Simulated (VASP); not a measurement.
# HBr (P1) in VASP: single point with r2SCAN

Aim: the single point of HBr with r2SCAN.

All numbers are computed with VASP 6.6.1; they aren't measurements. Logs are shortened: lines on timing, memory, paths and dates and some standing lists are left out, and cuts for length are marked.

## (1) The cell of the first run

The typed cell holds 2 atoms: a = 3.354 Å, b = 4.373 Å, c = 4.573 Å, α = 81.92°, β = 68.49°, γ = 67.45°.

## (2) Single point, r2SCAN

Input file POSCAR:

```
HBr
1.0
    3.3537760000      0.0000000000      0.0000000000
    1.6768880000      4.0388150000      0.0000000000
    1.6768880000      0.0000000000      4.2544000000
H Br
1 1
Direct
    0.9834730000      0.0012570000      0.0034710000
    0.4929580000      0.9972760000      0.0112540000
```

Input file INCAR.step1:

```
SYSTEM = HBr
PREC     = Accurate       ! precision mode
ENCUT    = 550            ! plane-wave cutoff, eV
ISMEAR   = -1             ! smearing method
SIGMA    = 0.01           ! smearing width, eV
LREAL    = .False.        ! projectors in reciprocal space
LASPH    = .True.         ! aspherical terms in the spheres
NELM     = 120            ! most SCF steps
NBANDS   = 11             ! bands
GGA      = PE             ! functional
ALGO     = Normal         ! electronic algorithm
EDIFF    = 1E-5           ! SCF threshold, eV
LWAVE    = .True.         ! write WAVECAR
LCHARG   = .False.        ! write CHGCAR
GGA_COMPAT= .False.
```

Input file INCAR.step2:

```
SYSTEM = HBr
PREC     = Accurate       ! precision mode
ENCUT    = 550            ! plane-wave cutoff, eV
EDIFF    = 1E-6           ! SCF threshold, eV
ISMEAR   = -1             ! smearing method
SIGMA    = 0.01           ! smearing width, eV
LREAL    = .False.        ! projectors in reciprocal space
LASPH    = .True.         ! aspherical terms in the spheres
NELM     = 120            ! most SCF steps
ALGO     = Normal         ! electronic algorithm
ISIF     = 2              ! what is computed and relaxed
LWAVE    = .False.        ! write WAVECAR
LCHARG   = .False.        ! write CHGCAR
METAGGA  = R2SCAN         ! meta-GGA
LMIXTAU  = .True.       
NBANDS   = 11             ! bands
ISTART   = 1            
GGA_COMPAT= .False.
```

Input file KPOINTS:

```
regular mesh
0
Gamma
  1 1 1
  0 0 0
```

Potentials or basis: VASP PAW PBE potentials, release 64 (H, Br).

The run is started by

```bash
$ cat potpaw_PBE.64/H/POTCAR potpaw_PBE.64/Br/POTCAR > POTCAR
$ cp INCAR.step1 INCAR
$ mpirun -np 1 vasp_gam > vasp.out
$ cp INCAR.step2 INCAR
$ mpirun -np 1 vasp_gam > vasp.out
```

OUTCAR:

```text
SYSTEM = HBr
   PREC = Accurate
   ENCUT = 550
   EDIFF = 1E-6
   ISMEAR = -1
   LREAL = .False.
   LASPH = .True.
   NELM = 120
   ISIF = 2
   METAGGA = R2SCAN
   ISTART = 1

 ion  position               nearest neighbor table
   1  0.983  0.001  0.003-   2 1.64   2 1.72
   2  0.493  0.997  0.011-   1 1.64   1 1.72

  LATTYP: Found a face centered orthorhombic cell.
 ALAT       =     3.3537760000
 B/A-ratio  =     2.4085180406
 C/A-ratio  =     2.5370805921

  Lattice vectors:

 A1 = (  -0.0000000000,   4.0388150000,   4.2544000000)
 A2 = (   1.6768880000,   0.0000000000,   4.2544000000)
 A3 = (   1.6768880000,   4.0388150000,   0.0000000000)

Analysis of symmetry for initial positions (statically):
=====================================================================
 Subroutine PRICEL returns:
 Original cell was already a primitive cell.

 Routine SETGRP: Setting up the symmetry group for a
 face centered orthorhombic supercell.

 Subroutine GETGRP returns: Found  1 space group operations
 (whereof  1 operations were pure point group operations)
 out of a pool of  8 trial point group operations.

The static configuration has the point symmetry C_1 .

Analysis of symmetry for dynamics (positions and initial velocities):
=====================================================================
 Subroutine PRICEL returns:
 Original cell was already a primitive cell.

 Routine SETGRP: Setting up the symmetry group for a
 face centered orthorhombic supercell.

 Subroutine GETGRP returns: Found  1 space group operations
 (whereof  1 operations were pure point group operations)
 out of a pool of  8 trial point group operations.

The dynamic configuration has the point symmetry C_1 .

 Subroutine INISYM returns: Found  1 space group operations
 (whereof  1 operations are pure point group operations),
 and found     1 'primitive' translations

----------------------------------------------------------------------------------------

                                     Primitive cell

  volume of cell :      57.6270

  direct lattice vectors                    reciprocal lattice vectors
     3.353776000  0.000000000  0.000000000     0.298171375 -0.123798688 -0.117525385
     1.676888000  4.038815000  0.000000000     0.000000000  0.247597377  0.000000000
     1.676888000  0.000000000  4.254400000     0.000000000  0.000000000  0.235050771

  length of vectors
     3.353776000  4.373097297  4.572950112     0.343576047  0.247597377  0.235050771

  position of ions in fractional coordinates (direct lattice)
     0.983473000  0.001257000  0.003471000
     0.492958000  0.997276000  0.011254000

  ion indices of the primitive-cell ions
   primitive index   ion index
                 1           1
                 2           2

----------------------------------------------------------------------------------------

 KPOINTS: regular mesh

Automatic generation of k-mesh.
 Grid dimensions read from file:
 generate k-points for:    1    1    1

 Generating k-lattice:

  Cartesian coordinates                     Fractional coordinates (reciprocal lattice)
     0.298171375 -0.123798688 -0.117525385     1.000000000  0.000000000  0.000000000
     0.000000000  0.247597377  0.000000000     0.000000000  1.000000000  0.000000000
     0.000000000  0.000000000  0.235050771     0.000000000  0.000000000  1.000000000

  Length of vectors
     0.343576047  0.247597377  0.235050771

  Shift w.r.t. Gamma in fractional coordinates (k-lattice)
     0.000000000  0.000000000  0.000000000

 Subroutine IBZKPT returns following result:
 ===========================================

 Found      1 irreducible k-points:

 Following reciprocal coordinates:
            Coordinates               Weight
  0.000000  0.000000  0.000000      1.000000
   k-points           NKPTS =      1   k-points in BZ     NKDIM =      1   number of bands    NBANDS=     11
   number of dos      NEDOS =    301   number of ions     NIONS =      2
   total plane-waves  NPLWV =  36288
   dimension x,y,z NGX =    28 NGY =   36 NGZ =   36
   dimension x,y,z NGXF=    56 NGYF=   72 NGZF=   72
   ions per type =               1   1
   NGX,Y,Z   is equivalent  to a cutoff of  13.88, 13.69, 13.09 a.u.
   NGXF,Y,Z  is equivalent  to a cutoff of  27.76, 27.37, 26.18 a.u.
 SYSTEM =  HBr
   PREC   = accura    normal or accurate (medium, high low for compatibility)
   ISTART =      1    job   : 0-new  1-cont  2-samecut
   ICHARG =      0    charge: 1-file 2-atom 10-const
   ISPIN  =      1    spin polarized calculation?
   LNONCOLLINEAR =      F non collinear calculations
   LSORBIT =      F    spin-orbit coupling
   LASPH  =      T    aspherical Exc in radial PAW
   ENCUT  =  550.0 eV  40.42 Ry    6.36 a.u.   6.41  8.36  8.74*2*pi/ulx,y,z
   NELM   =    120;   NELMIN=  2; NELMDL=  0     # of ELM steps
   EDIFF  = 0.1E-05   stopping-criterion for ELM
   LREAL  =      F    real-space projection
   EDIFFG = 0.1E-04   stopping-criterion for IOM
   NSW    =      0    number of steps for IOM
   IBRION =     -1    ionic relax: 0-MD 1-quasi-New 2-CG
   NFREE  =      0    steps in history (QN), initial steepest desc. (CG)
   ISIF   =      2    stress and relaxation
   ISYM   =      2    0-nonsym 1-usesym 2-fastsym
   POTIM  = 0.5000    time-step for ionic-motion
   TEBEG  =    0.0;   TEEND  =   0.0 temperature during run
   PSTRESS=    0.0 pullay stress
   NELECT =       8.0000    total number of electrons
   NUPDOWN=      -1.0000    fix difference up-down
   EMIN   =  10.00;   EMAX   =-10.00  energy-range for DOS
   EFERMI =   0.00;   METHOD = LEGACY
   ISMEAR =    -1;   SIGMA  =   0.01  broadening in eV -4-tet -1-fermi 0-gaus
   EFERMI_NEDOS =   21; number of points for ismear=-14 and -15
   IALGO  =     38    algorithm
   IMIX   =      4    mixing-type and parameters
     AMIX     =   0.40;   BMIX     =  1.00
     AMIX_MAG =   1.60;   BMIX_MAG =  1.00
  volume/ion in A,a.u.               =      28.81       194.44
  Fermi-wavevector in a.u.,A,eV,Ry     =   0.847675  1.601874  9.776506  0.718553
  Thomas-Fermi vector in A             =   1.963218
   LORBIT       =      0    0 simple, 1 ext, 2 COOP (PROOUT), +10 PAW based schemes
   METAGGA = R2SCAN    functional components
   LHFCALC =     F    Hartree Fock is set to
   AEXX    =    0.0000 exact exchange contribution
   IVDW    =     0    specifies the selected vdW correction
   LEPSILON=     F    determine dielectric tensor
   LRPA    =     F    only Hartree local field effects (RPA)
 non-spin polarized calculation
  energy-cutoff  :      550.00
  volume of cell :       57.63
 maximum number of plane-waves:       843
 NGX is ok and might be reduce to    28
   NGX = 13   NGY = 17   NGZ = 17

 number of electron       8.0000000 magnetization

 Free energy of the ion-electron system (eV)
  ---------------------------------------------------
  ext. energy  EPLUGINS =         0.00000000
  ---------------------------------------------------
  free energy    TOTEN  =        -9.48699485 eV

  energy without entropy =       -9.48699485  energy(sigma->0) =       -9.48699485

 E-fermi :  -3.1379     XC(G=0):  -5.8005

 val. band max:       -3.3887970385   @ k =   0.0000   0.0000   0.0000
 cond. band min:      -1.1019334065   @ k =   0.0000   0.0000   0.0000
 fundamental gap:      2.2868636320
 Fermi energy:        -3.1379363034

 k-point     1 :       0.0000    0.0000    0.0000
  band No.  band energies     occupation
      1     -17.5133      2.00000
      2      -3.6651      2.00000
      3      -3.4640      2.00000
      4      -3.3888      2.00000
      5      -1.1019      0.00000
      6       3.6064      0.00000
      7       7.2949      0.00000
      8      11.9003      0.00000
      9      12.2415      0.00000
     10      12.5825      0.00000
     11      12.7639      0.00000

------------------------ aborting loop because EDIFF is reached ----------------------------------------

  FORCE on cell =-STRESS in cart. coord.  units (eV):
  Direction    XX          YY          ZZ          XY          YZ          ZX
  --------------------------------------------------------------------------------------
  -------------------------------------------------------------------------------------
  Total        7.2892424      5.7883222      4.7574705     -0.1498063     -0.0105007      0.3006267
  in kB      202.6593482    160.9299772    132.2696944     -4.1649924     -0.2919450      8.3581823
  external PRESSURE =     165.2863399 kB  Pullay stress =       0.0000000 kB

 VOLUME and BASIS-vectors are now :
 -----------------------------------------------------------------------------
  energy-cutoff  :      550.00
  volume of cell :       57.63
      direct lattice vectors                 reciprocal lattice vectors
     3.353776000  0.000000000  0.000000000     0.298171375 -0.123798688 -0.117525385
     1.676888000  4.038815000  0.000000000     0.000000000  0.247597377  0.000000000
     1.676888000  0.000000000  4.254400000     0.000000000  0.000000000  0.235050771

 POSITION                                       TOTAL-FORCE (eV/Angst)
 -----------------------------------------------------------------------------------
      3.30628      0.00508      0.01477        -8.685898      0.297837     -0.588861
      3.34446      4.02781      0.04788         8.685898     -0.297837      0.588861
 -----------------------------------------------------------------------------------
    total drift:                                0.002030      0.000049     -0.000625

  FREE ENERGIE OF THE ION-ELECTRON SYSTEM (eV)
  ---------------------------------------------------
  free  energy   TOTEN  =        -9.4869948500 eV

  energy  without entropy=       -9.4869948499  energy(sigma->0) =       -9.48699485
```

Run time: 23 s. Hardware: 1 thread of Intel Xeon 8481C, shared host; peak memory 0.18 GiB.

What came out:

| Quantity | Value |
| --- | --- |
| Free energy | -9.4870 eV |
| Pressure | 16.5 GPa |
| Largest force | 8.711 eV/Å |

Forces in eV/Å, atoms in the order of the input:
```
H   -8.686  0.298 -0.589
Br   8.686 -0.298  0.589
```

Stress tensor (GPa, compression positive):
```
20.27 -0.42  0.84
-0.42 16.09 -0.03
 0.84 -0.03 13.23
```

Levels at points of the mesh, in eV from the Fermi level:
```tsv
k point	band 1	band 2	band 3	band 4	band 5	band 6	band 7	band 8	band 9
(0.00, 0.00, 0.00)	-14.38	-0.53	-0.33	-0.25	2.04	6.74	10.43	15.04	15.38
```

Caveat: the k points lie up to 2.16 Å⁻¹ apart, too coarse for converged energies, forces and pressures; the PAW data sets were made with another functional, which shifts forces and pressure a little.
